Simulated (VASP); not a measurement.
# Ti4Pb5O12 (a cell with a defect) in VASP: notebook, part 2 of 2

VASP 6.6.1. The steps go on from the part before.

### Step 3. Single point, PBEsol

The input, INCAR:

```
SYSTEM = Ti4Pb5O12
ALGO = Normal ; EDIFF = 1E-6
ENCUT = 520 ; GGA = PS
GGA_COMPAT = .FALSE. ; ISIF = 2
ISMEAR = -1 ; LASPH = .TRUE.
LCHARG = .TRUE. ; LELF = .TRUE.
LREAL = .FALSE. ; LVHAR = .TRUE.
LWAVE = .FALSE. ; NBANDS = 111
NELM = 120 ; PREC = Accurate
SIGMA = 0.02
```

The input, KPOINTS:

```
k-points
0
G
  2 2 2
  0 0 0
```

The input, POSCAR:

```
Ti4Pb5O12
1.0
   -3.9646000000      3.9646000000      3.9646000000
    3.9646000000     -3.9646000000      3.9646000000
    3.9646000000      3.9646000000     -3.9646000000
Ti Pb O
4 5 12
Direct
    0.4921808001      0.4851182969      0.4847399485
    0.0354134087     -0.0148943147      0.5352999042
   -0.0208722191      0.4850300156     -0.0262321546
    0.4954093730     -0.0033925238      0.0306588307
    0.0008323664      0.0038717651     -0.0043510064
    0.5581017000      0.5764137618      0.0445189931
    0.5242521314      0.0121323715      0.5091181960
   -0.1894516471      0.4491499773      0.3092619684
    0.1546688190      0.4866947485      0.6673182667
    0.4249104575      0.2109418352      0.2303889421
    0.2379559098      0.4724940725      0.2795111739
    0.2805831610      0.2195051203      0.5343414216
    0.0452504666      0.7639484437      0.2584497806
    0.7606568128      0.0000756697      0.2632043586
    0.7179791152      0.7494955355      0.5016016748
   -0.0361448822      0.2101977501      0.7470236594
    0.7509710942      0.4661378197      0.7232886041
    0.6675452757      0.2078519901     -0.0773344095
    0.5021818090      0.7512989961      0.7750971094
    0.2078898250     -0.0453891944      0.7702038037
    0.2693714372      0.7499873884      0.0470791505
```

Potentials or basis: VASP PAW PBE potentials, release 64 (Ti_sv, Pb_d, O).

The run is started by

```bash
> cat potpaw_PBE.64/Ti_sv/POTCAR potpaw_PBE.64/Pb_d/POTCAR potpaw_PBE.64/O/POTCAR > POTCAR
> mpirun -np 1 vasp_std > vasp.out
```

OUTCAR:

```text
SYSTEM = Ti4Pb5O12
   EDIFF = 1E-6
   ENCUT = 520
   GGA = PS
   ISIF = 2
   ISMEAR = -1
   LASPH = .TRUE.
   LREAL = .FALSE.
   NELM = 120
   PREC = Accurate

 ion  position               nearest neighbor table
   1  0.492  0.485  0.485-  11 1.79  10 1.87  15 1.89  17 2.05  12 2.13  19 2.17   8 2.87   9 2.98
                             5 3.35   7 3.38   6 3.42   7 3.49   5 3.52   6 3.52
   2  0.035  0.985  0.535-  20 1.78  12 1.91  13 2.04  16 2.06  15 2.12  14 2.23   9 2.98   8 3.02
                             6 3.19   5 3.21   7 3.37   7 3.52
   3  0.979  0.485  0.974-  17 1.83  16 1.95  21 1.96  13 2.01  18 2.16  11 2.30   9 2.75   8 2.95
                             7 3.19   6 3.31   5 3.41   5 3.47
   4  0.495  0.997  0.031-  21 1.94  10 1.96  14 1.97  19 2.01  20 2.03  18 2.05   8 2.61   9 2.96
                             6 3.08   7 3.19   5 3.34
   5  0.001  0.004  0.996-  10 2.38  20 2.44  16 2.56  11 2.65  15 2.78  19 2.80  13 2.83  14 2.85
                            21 2.95  17 3.02  12 3.05  18 3.05   2 3.21   4 3.34   1 3.35   3 3.41
   6  0.558  0.576  0.045-  14 2.38  19 2.52  15 2.61  21 2.63   8 2.65  13 2.76   9 2.79  18 2.82
                            12 2.94  17 2.95   4 3.08   2 3.19   3 3.31   1 3.42   1 3.52   5 3.65
   7  0.524  0.012  0.509-  18 2.36  16 2.47  12 2.54  17 2.55  15 2.57  21 2.60  13 2.69  14 2.71
[... 1107 lines left out ...]
    107      11.1486      0.00000
 [bands above 107 left out]

------------------------ aborting loop because EDIFF is reached ----------------------------------------

  FORCE on cell =-STRESS in cart. coord.  units (eV):
  Direction    XX          YY          ZZ          XY          YZ          ZX
  --------------------------------------------------------------------------------------
  -------------------------------------------------------------------------------------
  Total       30.1861596     34.2253288     29.4945522      0.3095471      1.0028174     -0.4234722
  in kB      194.0261761    219.9885563    189.5807634      1.9896613      6.4457631     -2.7219326
  external PRESSURE =     201.1984986 kB  Pullay stress =       0.0000000 kB

 VOLUME and BASIS-vectors are now :
 -----------------------------------------------------------------------------
  energy-cutoff  :      520.00
  volume of cell :      249.26
      direct lattice vectors                 reciprocal lattice vectors
    -3.964600000  3.964600000  3.964600000     0.000000000  0.126116128  0.126116128
     3.964600000 -3.964600000  3.964600000     0.126116128  0.000000000  0.126116128
     3.964600000  3.964600000 -3.964600000     0.126116128  0.126116128  0.000000000

 POSITION                                       TOTAL-FORCE (eV/Angst)
 -----------------------------------------------------------------------------------
      1.89380      1.94980      1.95280         1.991898     -0.129048     -0.843706
      5.88740     -1.64290      1.92370        -0.247071     -1.383802      0.467308
      1.90170      5.81950      1.94420         1.309831      0.979794     -0.577372
      2.10860     -1.86550      5.79370        -1.866145     -0.515072      0.044432
      3.95940      3.93530     -3.92870         0.500008     -0.072839     -0.425549
      0.24910      0.10390      4.32140         0.095453     -1.210267      0.124897
[... 13 lines left out ...]
      6.01400      0.09310      1.55530        -0.438455      0.309615     -0.178360
      2.09210     -1.71880      3.85470        -0.251417      0.021771      0.221542
 -----------------------------------------------------------------------------------
    total drift:                               -0.000469      0.000974      0.000523

  FREE ENERGIE OF THE ION-ELECTRON SYSTEM (eV)
  ---------------------------------------------------
  free  energy   TOTEN  =      -152.6633655043 eV

  energy  without entropy=     -152.6456004756  energy(sigma->0) =     -152.65448299
```

OSZICAR:

```text
N       E                     dE             d eps       ncg     rms          rms(c)
DAV:   1     0.331401648609E+04    0.33140E+04   -0.88520E+04  1776   0.222E+03
DAV:   2     0.605508608707E+03   -0.27085E+04   -0.26246E+04  1792   0.697E+02
DAV:   3    -0.910953088888E+02   -0.69660E+03   -0.65762E+03  2222   0.318E+02
[... 12 lines left out ...]
DAV:  16    -0.152663444894E+03   -0.79017E-04   -0.19503E-03  2824   0.238E-01    0.112E-01
DAV:  17    -0.152663355163E+03    0.89731E-04   -0.56886E-04  2576   0.180E-01    0.341E-02
DAV:  18    -0.152663362201E+03   -0.70386E-05   -0.10918E-04  2760   0.616E-02    0.190E-02
DAV:  19    -0.152663365615E+03   -0.34137E-05   -0.32692E-05  2640   0.289E-02    0.116E-02
DAV:  20    -0.152663365504E+03    0.11090E-06   -0.88088E-06  2216   0.177E-02
   1 F= -.15266337E+03 E0= -.15265448E+03  d E =-.177650E-01
```

It took 15 min on 1 thread of Oxide Virtual Turin-like, shared host; peak memory 0.46 GiB.

Results:

| Quantity | Value |
| --- | --- |
| Free energy | -152.6634 eV |
| Pressure | 20.1 GPa |
| Largest force | 2.870 eV/Å |
| Band gap on the k mesh | zero (bands 95 and 96 overlap by 0.11 eV) |

Forces on the atoms (eV/Å):
```
Ti   1.992 -0.129 -0.844
Ti  -0.247 -1.384  0.467
Ti   1.310  0.980 -0.577
Ti  -1.866 -0.515  0.044
Pb   0.500 -0.073 -0.426
Pb   0.095 -1.210  0.125
Pb  -0.096  0.010 -0.991
Pb   0.473  2.448  1.422
Pb  -1.242 -1.877 -0.054
O   -0.669  0.463  0.305
O   -0.116 -1.692 -0.573
O    0.738 -0.072 -0.194
O    0.243 -0.628 -1.243
O    0.063 -0.403  0.165
O   -0.368  0.329  0.073
O   -0.433  1.667 -0.404
O    0.684 -0.129  0.865
O   -0.021  0.925  0.465
O   -0.350  0.960  1.332
O   -0.438  0.310 -0.178
O   -0.251  0.022  0.222
```

Levels at points of the mesh, in eV from the Fermi level:
```tsv
k point	band 92	band 93	band 94	band 95	band 96	band 97	band 98	band 99
(0.00, 0.00, 0.00)	-2.63	-2.45	-1.33	-0.19	-0.08	0.04	0.82	0.96
(0.50, 0.00, 0.00)	-2.79	-2.47	-0.81	-0.01	0.24	0.52	0.61	0.72
(0.00, 0.50, 0.00)	-2.69	-2.58	-1.49	0.02	0.31	0.62	0.67	0.79
(0.00, 0.00, 0.50)	-2.81	-2.55	-1.04	0.00	0.33	0.46	0.57	0.64
(0.50, 0.00, 0.50)	-2.72	-2.58	-1.47	-0.04	0.47	0.53	0.69	0.87
(0.50, 0.50, 0.00)	-2.74	-2.68	-1.16	-0.03	0.33	0.44	0.53	0.70
(0.00, 0.50, 0.50)	-2.75	-2.61	-0.95	-0.12	0.28	0.53	0.65	0.76
(0.50, 0.50, 0.50)	-2.12	-1.85	-1.68	-0.13	-0.04	0.20	0.28	0.67
```

Caveat: the k points lie up to 0.56 Å⁻¹ apart; the PAW data sets were made with another functional, which shifts forces and pressure a little; spin-orbit coupling is left out, which moves the levels of the heavy elements; semilocal functionals often make such compounds metallic where correlation or magnetic order opens a gap, which also shifts bond lengths.
